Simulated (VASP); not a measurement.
Wanted: the native input for a VASP 6.6.1 run.

```yaml
Task: single point
Functional: PBE
Potentials_or_basis: VASP PAW PBE potentials, release 64 (Si, C)
Cutoff: 520 eV
k_mesh: 1 × 1 × 1
Occupations: fermi-dirac, width 0.01 eV
Spin: no spin polarisation
Dipole_correction: no
Further_INCAR_settings: LREAL = Auto; ALGO = Normal; EDIFF = 1e-06; NBANDS = 83
```

The structure of Si16C15 (a cell with a defect) lies in POSCAR:

```
Si16C15
1.0
   -4.3797050000      4.3797050000     -4.3797050000
    4.3797050000      4.3797050000      4.3797050000
    4.3797050000     -4.3797050000     -4.3797050000
Si C
16 15
Direct
    0.0199661849      0.0078737038      0.7591466777
   -0.0105829046      0.2443647460      0.4980663081
   -0.0106960400      0.4982511379      0.2441288854
    0.0202682601      0.7596648633      0.0077907074
    0.2444123520     -0.0012120679      0.4894782868
    0.2933941898      0.2980623124      0.2978947212
    0.2443738791      0.4896487320     -0.0013764626
    0.2436363865      0.7375428254      0.7374006925
    0.4928252017     -0.0157003725      0.2361953602
    0.4925068013      0.2361490100     -0.0157680711
    0.5024600972      0.5013657313      0.7531470727
    0.5023741325      0.7532050675      0.5011644620
    0.7393631535     -0.0074236735     -0.0076813393
    0.7514160200      0.2534268861      0.7501876268
    0.7281183322      0.5014611715      0.5012936944
    0.7513841686      0.7502519005      0.2531090564
    0.1054335851      0.0379665982      0.0376985436
   -0.0058860129      0.2458954427      0.7517468642
   -0.0210946856      0.4888986815      0.4887106552
   -0.0058362378      0.7520009909      0.2456246482
    0.2528075521     -0.0136369915      0.7352964412
    0.2476663383      0.2523784136      0.5110137555
    0.2475263745      0.5111320283      0.2521806834
    0.2530445544      0.7356281987     -0.0136294568
    0.4991186621      0.0090222972      0.4919131540
    0.4990060974      0.4919595041      0.0088252519
    0.4971701290      0.7440495421      0.7439074093
    0.7439407449     -0.0042396691      0.2394566529
    0.7437600249      0.2396701376     -0.0044199324
    0.7560630225      0.5074014117      0.7600969700
    0.7558815034      0.7601377262      0.5070017273
```

These files were run (other wordings do the same):

INCAR

```
SYSTEM = Si16C15
ALGO = Normal
EDIFF = 1E-6
ENCUT = 520
GGA = PE
GGA_COMPAT = .FALSE.
ISIF = 2
ISMEAR = -1
LASPH = .TRUE.
LCHARG = .FALSE.
LREAL = Auto
LWAVE = .FALSE.
NBANDS = 83
NELM = 120
PREC = Accurate
SIGMA = 0.01
```

KPOINTS

```
k-points
0
G
  1 1 1
  0 0 0
```

Potentials or basis: VASP PAW PBE potentials, release 64 (Si, C).

Launch:

```console
$ cat potpaw_PBE.64/Si/POTCAR potpaw_PBE.64/C/POTCAR > POTCAR
$ mpirun -np 1 vasp_gam > vasp.out
```

It gave:

```
Pressure               : -0.3 GPa
Largest force          : 2.695 eV/Å
Band gap on the k mesh : 0.62 eV
```

Caveat: the k points lie up to 1.01 Å⁻¹ apart, too coarse for converged energies, forces and pressures.

Wall time 85 s on 1 thread of Intel Xeon 8481C, with other jobs on the host, peak memory 0.38 GiB.
